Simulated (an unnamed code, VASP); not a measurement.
**Two plane-wave programs on InP**

INCAR

```
SYSTEM = InP
PREC = Accurate ; ENCUT = 600
EDIFF = 1E-7 ; ISMEAR = 0
SIGMA = 0.2 ; LREAL = .FALSE.
LASPH = .TRUE. ; NELM = 100
ALGO = Normal ; ISIF = 3
LWAVE = .FALSE. ; LCHARG = .FALSE.
GGA = PE ; IBRION = 2
NSW = 80 ; EDIFFG = -0.025
```

Contents of KPOINTS:

```
regular mesh
0
G
  6 6 6
  0 0 0
```

The input POSCAR:

```
InP
1.0
   -0.0581672348     -2.7168417661     -2.7996060388
   -2.8061813411     -0.0046074490     -2.8531658246
    2.7304267817      2.8017665642     -5.6259696408
In P
2 2
Direct
    0.9887843772      0.9782628025      0.0090295217
    0.5052078829      0.5100803924      0.4985773920
    0.2492008422      0.2538961227      0.2517648600
    0.7568068977      0.7577606824      0.7406282262
```

Input for the unnamed code:

```yaml
crystal:
  lattice:
    - [-0.0581672348, -2.7168417661, -2.7996060388]
    - [-2.8061813411, -0.004607449, -2.8531658246]
    - [2.7304267817, 2.8017665642, -5.6259696408]
  atoms:
    - { symbol: In, position: [0.9887843772, 0.9782628025, 0.0090295217] }
    - { symbol: In, position: [0.5052078829, 0.5100803924, 0.498577392] }
    - { symbol: P, position: [0.2492008422, 0.2538961227, 0.25176486] }
    - { symbol: P, position: [0.7568068977, 0.7577606824, 0.7406282262] }
basis:
  ecutwfc: 420
kpoints:
  mp_grid: { grid: [6, 6, 6] }
hamiltonian:
  xc: pbe
scf:
  occupations: { method: gaussian, width: 0.2 }
  lower_state_search: "off"
output:
  forces: true
  stress: true
  eigenvalues: true
relax:
  adjacent_minimum: "off"
  f_tol: 0.025
  max_steps: 60
  cell: { stress_tol: 0.25 }
```

Change from the starting cell: cell x2, atoms moved at random (sigma 0.05 Å) and cell strained at random (1.5 %), then relaxed without symmetry.

Alike in both runs: task relaxation of cell and atoms; functional PBE; k mesh 6 × 6 × 6; occupations gaussian, width 0.2 eV; no spin polarisation.

```csv
,VASP,unnamed code
version,VASP 6.6.1,unnamed code
potentials or method,"VASP PAW PBE potentials, release 64 (In_d, P), cutoff 600 eV","scalar-relativistic, plane waves, PAW"
valence electrons in the cell,36,36
```

The unnamed code gave:

```
gap on the k mesh at the Fermi level, each at its own relaxed structure (eV) : none
relaxed volume (Å³/atom)                                                     : 21.26
relaxed cell length with the largest relative difference (Å)                 : 6.822
```

Question: Estimate VASP's values.

Answer: gap on the k mesh at the Fermi level, each at its own relaxed structure (eV): none; relaxed volume (Å³/atom): 21.27; relaxed cell length with the largest relative difference (Å): 6.822.

A gap of «none» marks a metal or a gap that the smearing closes.

Run times:

- unnamed code: 82 s of wall time on 1 thread of an AMD EPYC 7R43 (Zen 3), started by `dft run input.yaml --threads 1 --pin off --max-ram 2560MiB --backend cpu --events-out ev --progress --plain --runs-dir out`.

Each time is that of a single run on a shared host, so it is rough. The unnamed code's time covers its whole relaxation, of 4 steps. The unnamed code was a development build. These times show the scale of the cost.
